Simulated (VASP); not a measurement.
# TaSe2 in VASP: a series of runs

TaSe2 is run at these levels: PBE; tasks: single point.

All numbers are computed with VASP 6.6.1; they aren't measurements. Logs are shortened: lines on timing, memory, paths and dates and some standing lists are left out, and cuts for length are marked.

**1. The cell of the first run**

The cell holds a slab with vacuum, 3 atoms: a = 3.474 Å, b = 3.474 Å, c = 19.348 Å, α = 90.00°, β = 90.00°, γ = 120.00°.

**2. Single point, PBE**

INCAR reads:

```
SYSTEM = TaSe2
PREC = Accurate
ENCUT = 400
EDIFF = 1E-6
ISMEAR = -1
SIGMA = 0.05
LREAL = .FALSE.
LASPH = .TRUE.
NELM = 120
ALGO = Normal
ISIF = 2
LWAVE = .FALSE.
LCHARG = .FALSE.
LDIPOL = .TRUE.
IDIPOL = 3
DIPOL = 0.5 0.5 0.500
GGA = PE
NBANDS = 18
GGA_COMPAT = .FALSE.
NELMDL = -8
```

KPOINTS reads:

```
regular mesh
0
G
  12 12 1
  0 0 0
```

POSCAR reads:

```
TaSe2
1.0
    3.4742561667      0.0000000000      0.0000000000
   -1.7371280833      3.0087940996      0.0000000000
    0.0000000000      0.0000000000     19.3479000000
Ta Se
1 2
Direct
    0.0000000000      0.0000000000      0.5000000000
    0.3333333333      0.6666666667      0.5865192233
    0.3333333333      0.6666666667      0.4134807767
```

Potentials or basis: VASP PAW PBE potentials, release 64 (Ta_pv, Se).

Command:

```sh
$ cat potpaw_PBE.64/Ta_pv/POTCAR potpaw_PBE.64/Se/POTCAR > POTCAR
$ mpirun -np 1 vasp_std > vasp.out
```

OUTCAR:

```text
SYSTEM = TaSe2
   PREC = Accurate
   ENCUT = 400
   EDIFF = 1E-6
   ISMEAR = -1
   LREAL = .FALSE.
   LASPH = .TRUE.
   NELM = 120
   ISIF = 2
   GGA = PE
   NELMDL = -8

 ion  position               nearest neighbor table
   1  0.000  0.000  0.500-   2 2.61   3 2.61   2 2.61   3 2.61   2 2.61   3 2.61
   2  0.333  0.667  0.587-   1 2.61   1 2.61   1 2.61
   3  0.333  0.667  0.413-   1 2.61   1 2.61   1 2.61

  LATTYP: Found a hexagonal cell.
 ALAT       =     3.4742561667
 C/A-ratio  =     5.5689330526

  Lattice vectors:

 A1 = (   3.4742561667,   0.0000000000,   0.0000000000)
 A2 = (  -1.7371280833,   3.0087940996,   0.0000000000)
 A3 = (   0.0000000000,   0.0000000000,  19.3479000000)

Analysis of symmetry for initial positions (statically):
=====================================================================
 Subroutine PRICEL returns:
 Original cell was already a primitive cell.

 Routine SETGRP: Setting up the symmetry group for a
 hexagonal supercell.

 Subroutine GETGRP returns: Found 12 space group operations
 (whereof 12 operations were pure point group operations)
 out of a pool of 24 trial point group operations.

The static configuration has the point symmetry D_3h.

Analysis of symmetry for dynamics (positions and initial velocities):
=====================================================================
 Subroutine PRICEL returns:
 Original cell was already a primitive cell.

 Routine SETGRP: Setting up the symmetry group for a
 hexagonal supercell.

 Subroutine GETGRP returns: Found 12 space group operations
 (whereof 12 operations were pure point group operations)
 out of a pool of 24 trial point group operations.

The dynamic configuration has the point symmetry D_3h.

 Subroutine INISYM returns: Found 12 space group operations
 (whereof 12 operations are pure point group operations),
 and found     1 'primitive' translations

----------------------------------------------------------------------------------------

                                     Primitive cell

  volume of cell :     202.2498

  direct lattice vectors                    reciprocal lattice vectors
     3.474256167  0.000000000  0.000000000     0.287831395  0.166179534  0.000000000
    -1.737128083  3.008794100  0.000000000     0.000000000  0.332359067  0.000000000
     0.000000000  0.000000000 19.347900000     0.000000000  0.000000000  0.051685196

  length of vectors
     3.474256167  3.474256167 19.347900000     0.332359067  0.332359067  0.051685196

  position of ions in fractional coordinates (direct lattice)
     0.000000000  0.000000000  0.500000000
     0.333333333  0.666666667  0.586519223
     0.333333333  0.666666667  0.413480777

  ion indices of the primitive-cell ions
   primitive index   ion index
                 1           1
                 2           2
                 3           3

----------------------------------------------------------------------------------------

 KPOINTS: regular mesh

Automatic generation of k-mesh.
 Grid dimensions read from file:
 generate k-points for:   12   12    1

 Generating k-lattice:

  Cartesian coordinates                     Fractional coordinates (reciprocal lattice)
     0.023985950  0.013848294  0.000000000     0.083333333 -0.000000000  0.000000000
     0.000000000  0.027696589  0.000000000     0.000000000  0.083333333  0.000000000
     0.000000000  0.000000000  0.051685196     0.000000000  0.000000000  1.000000000

  Length of vectors
     0.027696589  0.027696589  0.051685196

  Shift w.r.t. Gamma in fractional coordinates (k-lattice)
     0.000000000  0.000000000  0.000000000

 Subroutine IBZKPT returns following result:
 ===========================================

 Found     19 irreducible k-points:

 Following reciprocal coordinates:
            Coordinates               Weight
  0.000000  0.000000  0.000000      1.000000
  0.083333  0.000000  0.000000      6.000000
  0.166667  0.000000  0.000000      6.000000
  0.250000  0.000000  0.000000      6.000000
  0.333333  0.000000  0.000000      6.000000
  0.416667  0.000000  0.000000      6.000000
[... 11 lines left out ...]
  0.333333  0.250000  0.000000     12.000000
  0.333333  0.333333  0.000000      2.000000
   k-points           NKPTS =     19   k-points in BZ     NKDIM =     19   number of bands    NBANDS=     18
   number of dos      NEDOS =    301   number of ions     NIONS =      3
   total plane-waves  NPLWV =  72576
   dimension x,y,z NGX =    24 NGY =   24 NGZ =  126
   dimension x,y,z NGXF=    48 NGYF=   48 NGZF=  252
   ions per type =               1   2
   NGX,Y,Z   is equivalent  to a cutoff of  11.48, 11.48, 10.83 a.u.
   NGXF,Y,Z  is equivalent  to a cutoff of  22.97, 22.97, 21.65 a.u.
 SYSTEM =  TaSe2
   PREC   = accura    normal or accurate (medium, high low for compatibility)
   ISTART =      0    job   : 0-new  1-cont  2-samecut
   ICHARG =      2    charge: 1-file 2-atom 10-const
   ISPIN  =      1    spin polarized calculation?
   LNONCOLLINEAR =      F non collinear calculations
   LSORBIT =      F    spin-orbit coupling
   LASPH  =      T    aspherical Exc in radial PAW
   ENCUT  =  400.0 eV  29.40 Ry    5.42 a.u.   5.67  5.67 31.55*2*pi/ulx,y,z
   NELM   =    120;   NELMIN=  2; NELMDL= -8     # of ELM steps
   EDIFF  = 0.1E-05   stopping-criterion for ELM
   LREAL  =      F    real-space projection
   EDIFFG = 0.1E-04   stopping-criterion for IOM
   NSW    =      0    number of steps for IOM
   IBRION =     -1    ionic relax: 0-MD 1-quasi-New 2-CG
   NFREE  =      0    steps in history (QN), initial steepest desc. (CG)
   ISIF   =      2    stress and relaxation
   ISYM   =      2    0-nonsym 1-usesym 2-fastsym
   POTIM  = 0.5000    time-step for ionic-motion
   TEBEG  =    0.0;   TEEND  =   0.0 temperature during run
   PSTRESS=    0.0 pullay stress
   NELECT =      23.0000    total number of electrons
   NUPDOWN=      -1.0000    fix difference up-down
   EMIN   =  10.00;   EMAX   =-10.00  energy-range for DOS
   EFERMI =   0.00;   METHOD = LEGACY
   ISMEAR =    -1;   SIGMA  =   0.05  broadening in eV -4-tet -1-fermi 0-gaus
   EFERMI_NEDOS =   21; number of points for ismear=-14 and -15
   IALGO  =     38    algorithm
   IMIX   =      4    mixing-type and parameters
     AMIX     =   0.40;   BMIX     =  1.00
     AMIX_MAG =   1.60;   BMIX_MAG =  1.00
  volume/ion in A,a.u.               =      67.42       454.95
  Fermi-wavevector in a.u.,A,eV,Ry     =   0.793149  1.498834  8.559224  0.629085
  Thomas-Fermi vector in A             =   1.899028
   LORBIT       =      0    0 simple, 1 ext, 2 COOP (PROOUT), +10 PAW based schemes
   GGA     = PE    functional components
   LHFCALC =     F    Hartree Fock is set to
   AEXX    =    0.0000 exact exchange contribution
   IVDW    =     0    specifies the selected vdW correction
   LEPSILON=     F    determine dielectric tensor
   LRPA    =     F    only Hartree local field effects (RPA)
 non-spin polarized calculation
  energy-cutoff  :      400.00
  volume of cell :      202.25
 maximum number of plane-waves:      3698
 NGX is ok and might be reduce to    24
   NGX = 11   NGY = 11   NGZ = 63

 dipolmoment           0.000000      0.000000      0.000000 electrons x Angstroem

 number of electron      22.9999997 magnetization

 dipolmoment           0.000000      0.000000     -0.000000 electrons x Angstroem

 Free energy of the ion-electron system (eV)
  ---------------------------------------------------
  ext. energy  EPLUGINS =         0.00000000
  ---------------------------------------------------
  free energy    TOTEN  =       -21.26518431 eV

  energy without entropy =      -21.24536284  energy(sigma->0) =      -21.25527358

 E-fermi :  -2.3016     XC(G=0):  -3.9193

 val. band max:       -2.3619619165   @ k =   0.1667   0.1667   0.0000
 cond. band min:      -2.2236105443   @ k =   0.3333   0.1667   0.0000
 fundamental gap:      0.1383513721
 Fermi energy:        -2.3015741846

 k-point     1 :       0.0000    0.0000    0.0000
  band No.  band energies     occupation
      1     -36.9705      2.00000
      2     -36.9198      2.00000
      3     -36.9198      2.00000
      4     -16.2818      2.00000
      5     -15.0915      2.00000
      6      -7.6952      2.00000
[... 10 lines left out ...]
     17       1.7477      0.00000
     18       2.8293      0.00000

 k-point     2 :       0.0833    0.0000    0.0000
  band No.  band energies     occupation
      1     -36.9680      2.00000
      2     -36.9325      2.00000
      3     -36.9227      2.00000
      4     -16.1972      2.00000
      5     -15.0549      2.00000
      6      -7.5815      2.00000
[... 10 lines left out ...]
     17       2.2262      0.00000
     18       2.9626      0.00000

 k-point     3 :       0.1667    0.0000    0.0000
  band No.  band energies     occupation
      1     -36.9673      2.00000
      2     -36.9611      2.00000
      3     -36.9308      2.00000
      4     -15.9569      2.00000
      5     -14.9514      2.00000
      6      -7.2646      2.00000
[... 10 lines left out ...]
     17       2.8990      0.00000
     18       3.3159      0.00000

 k-point     4 :       0.2500    0.0000    0.0000
  band No.  band energies     occupation
      1     -37.0143      2.00000
      2     -36.9517      2.00000
      3     -36.9418      2.00000
      4     -15.6024      2.00000
      5     -14.8000      2.00000
      6      -6.8660      2.00000
[... 270 lines left out ...]
      4     -14.7777      2.00000
      5     -14.4465      2.00000
      6      -7.0955      2.00000
[... 10 lines left out ...]
     17       4.0332      0.00000
     18       5.0740      0.00000

 k-point    18 :       0.3333    0.2500    0.0000
  band No.  band energies     occupation
      1     -37.0750      2.00000
      2     -37.0174      2.00000
      3     -36.9294      2.00000
      4     -14.6052      2.00000
      5     -14.3717      2.00000
      6      -7.1084      2.00000
[... 10 lines left out ...]
     17       3.6018      0.00000
     18       4.8515      0.00000

 k-point    19 :       0.3333    0.3333    0.0000
  band No.  band energies     occupation
      1     -37.0616      2.00000
      2     -37.0386      2.00000
      3     -36.9282      2.00000
      4     -14.5431      2.00000
      5     -14.3425      2.00000
      6      -6.8427      2.00000
[... 10 lines left out ...]
     17       3.8552      0.00000
     18       4.2272      0.00000

------------------------ aborting loop because EDIFF is reached ----------------------------------------

 vacuum level on the upper side and lower side of the slab       (xc-potential included)        -0.126        -0.126

  FORCE on cell =-STRESS in cart. coord.  units (eV):
  Direction    XX          YY          ZZ          XY          YZ          ZX
  --------------------------------------------------------------------------------------
  -------------------------------------------------------------------------------------
  Total        0.0079909      0.0079909      0.1353984      0.0000000      0.0000000     -0.0000000
  in kB        0.0633025      0.0633025      1.0725952      0.0000000      0.0000000     -0.0000000
  external PRESSURE =       0.3997334 kB  Pullay stress =       0.0000000 kB

 VOLUME and BASIS-vectors are now :
 -----------------------------------------------------------------------------
  energy-cutoff  :      400.00
  volume of cell :      202.25
      direct lattice vectors                 reciprocal lattice vectors
     3.474256167  0.000000000  0.000000000     0.287831395  0.166179534  0.000000000
    -1.737128083  3.008794100  0.000000000     0.000000000  0.332359067  0.000000000
     0.000000000  0.000000000 19.347900000     0.000000000  0.000000000  0.051685196

 POSITION                                       TOTAL-FORCE (eV/Angst)
 -----------------------------------------------------------------------------------
      0.00000      0.00000      9.67395         0.000000      0.000000      0.000000
     -0.00000      2.00586     11.34792        -0.000000     -0.000000      0.047153
     -0.00000      2.00586      7.99998        -0.000000     -0.000000     -0.047153
 -----------------------------------------------------------------------------------
    total drift:                                0.000000     -0.000000     -0.000000

  FREE ENERGIE OF THE ION-ELECTRON SYSTEM (eV)
  ---------------------------------------------------
  free  energy   TOTEN  =       -21.2651843090 eV

  energy  without entropy=      -21.2453628435  energy(sigma->0) =      -21.25527358

 vacuum level on the upper side and lower side of the slab         3.011         3.011
```

It took 94 s on 1 thread of Intel Xeon (Emerald Rapids), shared host; peak memory 0.25 GiB.

Results:

```
Free energy            : -21.2652 eV
Largest force          : 0.047 eV/Å
Band gap on the k mesh : zero (an odd number of electrons rules out a gap without spin polarisation)
```

Forces in eV/Å, atoms in the order of the input:
```
Ta   0.000  0.000  0.000
Se   0.000  0.000  0.047
Se   0.000  0.000 -0.047
```

Caveat: spin-orbit coupling is left out, which moves the levels of the heavy elements; an odd number of electrons without spin polarisation forces a metal; a magnetic or distorted state may lie lower.

(Continued in part 2 of 2.)

The gap in the log of VASP goes by the Fermi energy; the results here count the filled bands.